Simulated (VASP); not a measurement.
# BaTiO3 (P4mm) in VASP: single point with LDA

Aim: the single point of BaTiO3 with LDA.

Program: VASP 6.6.1. These are calculated values, not measurements. Logs are shortened: lines on timing, memory, paths and dates and some standing lists are left out, and cuts for length are marked.

## (1) The cell of the first run

It takes space group P4mm (No. 99, tetragonal). The conventional cell has a = 3.926 Å, b = 3.926 Å, c = 3.976 Å, α = 90.00°, β = 90.00°, γ = 90.00°. Ba (site symmetry 4mm) has 12 O at 2.75 to 2.84 Å and 8 Ti at 3.39 to 3.44 Å within 3.6 Å. Within 2.5 Å of Ti (site symmetry 4mm) lie 6 O at 1.85 to 2.12 Å. Within 2.5 Å of O (site symmetry 4mm) lie 2 Ti at 1.85 to 2.12 Å. O (site symmetry 2mm) has 2 Ti at 1.97 Å within 2.6 Å.

## (2) Single point, LDA

INCAR reads:

```
PREC = Accurate
ENCUT = 1340
EDIFF = 1E-6
ISMEAR = -1
SIGMA = 0.02
LREAL = F
LASPH = T
NELM = 120
ALGO = Normal
ISIF = 2
LWAVE = F
LCHARG = F
NBANDS = 28
GGA_COMPAT = F
```

KPOINTS reads:

```
Automatic mesh
0
Gamma
  6 6 6
```

POSCAR reads:

```
BaTiO3
1.0
    3.9260290706      0.0000000000      0.0000000000
    0.0000000000      3.9260290706      0.0000000000
    0.0000000000      0.0000000000      3.9759476339
Ba Ti O
1 1 3
Direct
    0.0000000000      0.0000000000      0.0009883563
    0.5000000000      0.5000000000      0.4884588712
    0.5000000000      0.5000000000      0.0224400149
    0.5000000000      0.0000000000      0.5155563788
    0.0000000000      0.5000000000      0.5155563788
```

Potentials or basis: VASP PAW LDA potentials, release 64 (Ba_sv, Ti_sv, O_h).

Launch:

```bash
cat potpaw_LDA.64/Ba_sv/POTCAR potpaw_LDA.64/Ti_sv/POTCAR potpaw_LDA.64/O_h/POTCAR > POTCAR
mpirun -np 1 vasp_std > vasp.out
```

OUTCAR:

```text
PREC = Accurate
   ENCUT = 1340
   EDIFF = 1E-6
   ISMEAR = -1
   LREAL = F
   LASPH = T
   NELM = 120
   ISIF = 2

 ion  position               nearest neighbor table
   1  0.000  0.000  0.001-   4 2.75   5 2.75   5 2.75   4 2.75   3 2.78   3 2.78   3 2.78   3 2.78
                             4 2.84   5 2.84   5 2.84   4 2.84   2 3.39   2 3.39   2 3.39   2 3.39
   2  0.500  0.500  0.488-   3 1.85   4 1.97   5 1.97   4 1.97   5 1.97   3 2.12   1 3.39   1 3.39
                             1 3.39   1 3.39   1 3.44   1 3.44   1 3.44   1 3.44
   3  0.500  0.500  0.022-   2 1.85   2 2.12   1 2.78   1 2.78   1 2.78   1 2.78
   4  0.500  0.000  0.516-   2 1.97   2 1.97   1 2.75   1 2.75   1 2.84   1 2.84
   5  0.000  0.500  0.516-   2 1.97   2 1.97   1 2.75   1 2.75   1 2.84   1 2.84

  LATTYP: Found a simple tetragonal cell.
 ALAT       =     3.9260290706
 C/A-ratio  =     1.0127147717

  Lattice vectors:

 A1 = (   3.9260290706,   0.0000000000,   0.0000000000)
 A2 = (   0.0000000000,   3.9260290706,   0.0000000000)
 A3 = (   0.0000000000,   0.0000000000,   3.9759476339)

Analysis of symmetry for initial positions (statically):
=====================================================================
 Subroutine PRICEL returns:
 Original cell was already a primitive cell.

 Routine SETGRP: Setting up the symmetry group for a
 simple tetragonal supercell.

 Subroutine GETGRP returns: Found  8 space group operations
 (whereof  8 operations were pure point group operations)
 out of a pool of 16 trial point group operations.

The static configuration has the point symmetry C_4v.

Analysis of symmetry for dynamics (positions and initial velocities):
=====================================================================
 Subroutine PRICEL returns:
 Original cell was already a primitive cell.

 Routine SETGRP: Setting up the symmetry group for a
 simple tetragonal supercell.

 Subroutine GETGRP returns: Found  8 space group operations
 (whereof  8 operations were pure point group operations)
 out of a pool of 16 trial point group operations.

The dynamic configuration has the point symmetry C_4v.

 Subroutine INISYM returns: Found  8 space group operations
 (whereof  8 operations are pure point group operations),
 and found     1 'primitive' translations

----------------------------------------------------------------------------------------

                                     Primitive cell

[... 97 lines left out ...]
   LREAL  =      F    real-space projection
   EDIFFG = 0.1E-04   stopping-criterion for IOM
   NSW    =      0    number of steps for IOM
   IBRION =     -1    ionic relax: 0-MD 1-quasi-New 2-CG
   NFREE  =      0    steps in history (QN), initial steepest desc. (CG)
   ISIF   =      2    stress and relaxation
   ISYM   =      2    0-nonsym 1-usesym 2-fastsym
   POTIM  = 0.5000    time-step for ionic-motion
   TEBEG  =    0.0;   TEEND  =   0.0 temperature during run
   PSTRESS=    0.0 pullay stress
   NELECT =      40.0000    total number of electrons
   NUPDOWN=      -1.0000    fix difference up-down
   EMIN   =  10.00;   EMAX   =-10.00  energy-range for DOS
   EFERMI =   0.00;   METHOD = LEGACY
   ISMEAR =    -1;   SIGMA  =   0.02  broadening in eV -4-tet -1-fermi 0-gaus
   EFERMI_NEDOS =   21; number of points for ismear=-14 and -15
   IALGO  =     38    algorithm
   IMIX   =      4    mixing-type and parameters
     AMIX     =   0.40;   BMIX     =  1.00
     AMIX_MAG =   1.60;   BMIX_MAG =  1.00
  volume/ion in A,a.u.               =      12.26        82.71
  Fermi-wavevector in a.u.,A,eV,Ry     =   1.420078  2.683559 27.437810  2.016622
  Thomas-Fermi vector in A             =   2.541031
   LORBIT       =      0    0 simple, 1 ext, 2 COOP (PROOUT), +10 PAW based schemes
   GGA     = CA    functional components
   LHFCALC =     F    Hartree Fock is set to
   AEXX    =    0.0000 exact exchange contribution
   IVDW    =     0    specifies the selected vdW correction
   LEPSILON=     F    determine dielectric tensor
   LRPA    =     F    only Hartree local field effects (RPA)
 non-spin polarized calculation
  energy-cutoff  :     1340.00
  volume of cell :       61.28
 maximum number of plane-waves:      6864
 NGX is ok and might be reduce to    48

 number of electron      40.0000001 magnetization

 Free energy of the ion-electron system (eV)
  ---------------------------------------------------
  ext. energy  EPLUGINS =         0.00000000
  ---------------------------------------------------
  free energy    TOTEN  =       -44.18619580 eV

  energy without entropy =      -44.18619580  energy(sigma->0) =      -44.18619580

 E-fermi :   4.7647     XC(G=0): -11.9698

 val. band max:        4.3215917021   @ k =   0.5000   0.5000   0.5000
 cond. band min:       6.1010901718   @ k =   0.0000   0.0000   0.0000
 fundamental gap:      1.7794984697
 Fermi energy:         4.7646509852

 k-point     1 :       0.0000    0.0000    0.0000
  band No.  band energies     occupation
      1     -51.3262      2.00000
      2     -28.0144      2.00000
      3     -27.9702      2.00000
      4     -27.9702      2.00000
      5     -20.3163      2.00000
      6     -12.4101      2.00000
[... 733 lines left out ...]
     27      12.6919      0.00000
     28      13.9968      0.00000

 [... further k-points ...]

------------------------ aborting loop because EDIFF is reached ----------------------------------------

  FORCE on cell =-STRESS in cart. coord.  units (eV):
  Direction    XX          YY          ZZ          XY          YZ          ZX
  --------------------------------------------------------------------------------------
  -------------------------------------------------------------------------------------
  Total        0.8754478      0.8754478      0.8978219      0.0000000      0.0000000      0.0000000
  in kB       22.8872265     22.8872265     23.4721622      0.0000000      0.0000000      0.0000000
  external PRESSURE =      23.0822051 kB  Pullay stress =       0.0000000 kB

 VOLUME and BASIS-vectors are now :
 -----------------------------------------------------------------------------
  energy-cutoff  :     1340.00
  volume of cell :       61.28
      direct lattice vectors                 reciprocal lattice vectors
     3.926029071  0.000000000  0.000000000     0.254710289  0.000000000  0.000000000
     0.000000000  3.926029071  0.000000000     0.000000000  0.254710289  0.000000000
     0.000000000  0.000000000  3.975947634     0.000000000  0.000000000  0.251512367

 POSITION                                       TOTAL-FORCE (eV/Angst)
 -----------------------------------------------------------------------------------
      0.00000      0.00000      0.00393         0.000000      0.000000      0.032697
      1.96301      1.96301      1.94209         0.000000     -0.000000      0.055010
      1.96301      1.96301      0.08922         0.000000     -0.000000     -0.059967
      1.96301      0.00000      2.04983         0.000000      0.000000     -0.013870
      0.00000      1.96301      2.04983        -0.000000      0.000000     -0.013870
 -----------------------------------------------------------------------------------
    total drift:                                0.000000      0.000000      0.000579

  FREE ENERGIE OF THE ION-ELECTRON SYSTEM (eV)
  ---------------------------------------------------
  free  energy   TOTEN  =       -44.1861957976 eV

  energy  without entropy=      -44.1861957976  energy(sigma->0) =      -44.18619580
```

Run time: 2.8 min. Hardware: 1 thread of Intel Xeon Platinum 8488C (Sapphire Rapids), shared host; peak memory 0.45 GiB.

What came out:

```yaml
Free_energy: -44.1862 eV
Pressure: 2.3 GPa
Largest_force: 0.060 eV/Å
Band_gap_on_the_k_mesh: 1.78 eV (least direct gap 2.07 eV)
```

Forces on the atoms (eV/Å):
```
Ba   0.000  0.000  0.033
Ti   0.000  0.000  0.055
O    0.000  0.000 -0.060
O    0.000  0.000 -0.014
O    0.000  0.000 -0.014
```

Levels at points of the mesh, in eV from the valence-band top:
```csv
k point,band 17,band 18,band 19,band 20,band 21,band 22,band 23,band 24
"(0.00, 0.00, 0.00)",-1.27,-0.31,-0.29,-0.29,1.78,2.04,2.04,4.37
"(0.50, 0.00, 0.00)",-1.97,-1.82,-1.02,-0.89,2.20,3.72,3.76,4.40
"(0.50, 0.50, 0.00)",-1.78,-0.94,-0.94,-0.09,3.78,3.78,4.18,5.05
"(0.00, 0.00, 0.50)",-2.03,-2.03,-0.72,-0.72,1.96,3.73,3.73,4.38
"(0.50, 0.00, 0.50)",-1.73,-0.91,-0.90,-0.23,3.75,3.75,4.13,5.29
"(0.50, 0.50, 0.50)",-2.43,-0.13,-0.13,0.00,4.44,4.44,4.47,6.69
```

Caveat: spin-orbit coupling is left out, which moves the levels of the heavy elements. A k mesh can miss the band edges.
